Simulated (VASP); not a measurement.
Zn3AsP, 5 atoms in the cell. The structure is cubic, space group Pm-3m (No. 221). Conventional cell: a = 4.839 Å, b = 4.839 Å, c = 4.839 Å, α = 90.00°, β = 90.00°, γ = 90.00°. Within 4.5 Å of P (site symmetry m-3m) lie 12 Zn at 3.42 Å and 8 As at 4.19 Å. Within 3.2 Å of As (site symmetry m-3m) lie 6 Zn at 2.42 Å. Zn (site symmetry 4/mmm) has 2 As at 2.42 Å within 3.2 Å. 

| Property | Result |
| --- | --- |
| Program | VASP 6.6.1 |
| Task | single point |
| Functional | PBEsol |
| Potentials or basis | VASP PAW PBE potentials, release 64 (P, As, Zn) |
| Cutoff | 500 eV |
| k mesh | 4 × 4 × 4 |
| Occupations | gaussian, width 0.05 eV |
| Spin | no spin polarisation |
| Dipole correction | no |
| Further INCAR settings | ALGO = Normal; EDIFF = 1e-06; NBANDS = 31 |

Potentials or basis: VASP PAW PBE potentials, release 64 (P, As, Zn).

The run is started by

```sh
$ cat potpaw_PBE.64/P/POTCAR potpaw_PBE.64/As/POTCAR potpaw_PBE.64/Zn/POTCAR > POTCAR
$ mpirun -np 1 vasp_std > vasp.out
```

Hardware: 1 thread of Intel(R) Xeon(R) Processor (Emerald Rapids) (shared host).

Q: Estimate the wall time of this run.

A: It took 22 s on 1 thread of Intel(R) Xeon(R) Processor (Emerald Rapids), on a shared host, peak memory 0.22 GiB. Counts: scf iterations 13, k points 10.
